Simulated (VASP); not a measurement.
Input of a VASP 6.6.1 run:

Contents of INCAR:

```
ALGO = Normal
EDIFF = 1E-6
ENCUT = 500
GGA = PE
GGA_COMPAT = F
ISIF = 2
ISMEAR = -1
LASPH = T
LCHARG = F
LREAL = F
LWAVE = F
NBANDS = 19
NELM = 120
PREC = Accurate
SIGMA = 0.1
```

KPOINTS

```
k-points
0
Gamma
  8 8 4
```

POSCAR

```
Cr
1.0
   -1.4250000000      1.4250000000      1.4250000000
    1.4250000000     -1.4250000000      1.4250000000
    2.8500000000      2.8500000000     -2.8500000000
Cr
2
Direct
   -0.0245614035     -0.0245614035     -0.2500000000
    0.0245614035      0.0245614035      0.2500000000
```

Potentials or basis: VASP PAW PBE potentials, release 64 (Cr_pv).

Run with:

```sh
$ cat potpaw_PBE.64/Cr_pv/POTCAR > POTCAR
$ mpirun -np 1 vasp_std > vasp.out
```

(1) Predict the pressure.

(2) Predict the band gap on the k mesh.

(3) Estimate the largest force.

## Answers

(1) 0.1 GPa.

(2) zero (bands 12 and 13 overlap by 1.62 eV).

(3) 0.456 eV/Å.

Caveat: the k points lie up to 0.39 Å⁻¹ apart, too coarse for converged energies and pressures of a metal; the run has no spin polarisation.

The PBE single point behind this (2 atoms in its input) took 10 s (wall time) on one MPI rank of Intel Xeon 6975P-C (Granite Rapids). The host was shared, so the time is rough.
